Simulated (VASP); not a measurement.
# Zr: relaxation of the atoms with PBE

System: Zr, a slab with vacuum.

```
Zr
1.0
     3.57785    0.00000    0.00000
     0.00000    3.57785    0.00000
     0.00000    0.00000   20.15570
Zr
5
Direct
  0.00000 0.00000 0.32249
  0.50000 0.50000 0.41124
  0.00000 0.00000 0.50000
  0.50000 0.50000 0.58876
  0.00000 0.00000 0.67751
```

| Item | Value |
| --- | --- |
| Program | VASP 6.6.1 |
| Task | relaxation of the atoms |
| Functional | PBE |
| Potentials or basis | VASP PAW PBE potentials, release 64 (Zr_sv) |
| Cutoff | 520 eV |
| k mesh | 10 × 10 × 1 |
| Occupations | fermi-dirac, width 0.1 eV |
| Spin | no spin polarisation |
| Dipole correction | yes |
| Further INCAR settings | ALGO = Normal; EDIFF = 1e-07; IBRION = 2; EDIFFG = -0.01; NSW = 60 |

| Item | Value |
| --- | --- |
| Energy gained by relaxing | 7.3 meV/atom |
| Ionic steps | 7 |
| Largest force after relaxing | 0.008 eV/Å |
| Band gap on the k mesh | zero (bands 30 and 31 overlap by 0.79 eV) |

Forces in eV/Å, atoms in the order of the input:
```
Zr   0.000  0.000 -0.008
Zr   0.000  0.000  0.007
Zr   0.000  0.000  0.000
Zr   0.000  0.000 -0.007
Zr   0.000  0.000  0.008
```

The path:
| step | energy change (eV) | largest force (eV/Å) | pressure (GPa) |
| --- | --- | --- | --- |
| 1 | 0.0000 | 0.3913 | -2.45 |
| 2 | -0.0182 | 0.2505 | -2.27 |
| 3 | -0.0265 | 0.0956 | -2.02 |
| 4 | -0.0280 | 0.0891 | -1.97 |
| 5 | -0.0320 | 0.0688 | -1.83 |
| 6 | -0.0363 | 0.0254 | -1.53 |
| 7 | -0.0367 | 0.0077 | -1.40 |

Final structure:
```
Zr
1.0
     3.57785    0.00000    0.00000
     0.00000    3.57785    0.00000
     0.00000    0.00000   20.15570
Zr
5
Direct
  0.00000 0.00000 0.32805
  0.50000 0.50000 0.41244
  0.00000 0.00000 0.50000
  0.50000 0.50000 0.58756
  0.00000 0.00000 0.67195
```

Levels at points of the mesh, in eV from the Fermi level:
```
           k point  band 27  band 28  band 29  band 30  band 31  band 32  band 33  band 34
(0.00, 0.00, 0.00)    -1.69    -0.34     0.32     0.43     1.14     1.14     1.20     1.20
(0.50, 0.00, 0.00)    -0.46    -0.39    -0.20    -0.02     0.31     0.36     0.50     0.96
(0.50, 0.50, 0.00)    -0.60    -0.60    -0.59    -0.35    -0.35     0.56     0.56     2.17
```

Run time: 25 min on 2 MPI ranks on Intel(R) Xeon(R) Platinum 8259CL CPU @ 2.50GHz (Skylake/Cascade Lake), on a shared host, peak memory 0.42 GiB a rank.
